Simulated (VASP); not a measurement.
A run of VASP 6.6.1:

Contents of INCAR:

```
PREC = Accurate
ENCUT = 500
EDIFF = 1E-6
ISMEAR = -1
SIGMA = 0.1
LREAL = F
LASPH = T
NELM = 120
ALGO = Normal
ISIF = 2
LWAVE = F
LCHARG = F
GGA = PS
NBANDS = 26
GGA_COMPAT = F
```

Contents of KPOINTS:

```
regular mesh
0
Gamma
  5 5 5
```

POSCAR

```
Tl
1.0
    4.8502670000      0.0000000000      0.0000000000
    0.0000000000      4.8502670000      0.0000000000
    0.0000000000      0.0000000000      4.8502670000
Tl
3
Direct
    0.0000000000      0.5000000000      0.5000000000
    0.5000000000      0.0000000000      0.5000000000
    0.5000000000      0.5000000000      0.0000000000
```

Potentials or basis: VASP PAW PBE potentials, release 64 (Tl_d).

Run with:

```sh
$ cat potpaw_PBE.64/Tl_d/POTCAR > POTCAR
$ mpirun -np 1 vasp_std > vasp.out
```

Hardware: 1 thread of Intel Xeon 8259CL (shared host).

Estimate the wall time of this run.

Run time: 43 s on 1 thread of Intel Xeon 8259CL, with other jobs on the host, peak memory 0.21 GiB. Counts: scf iterations 11, k points 10.
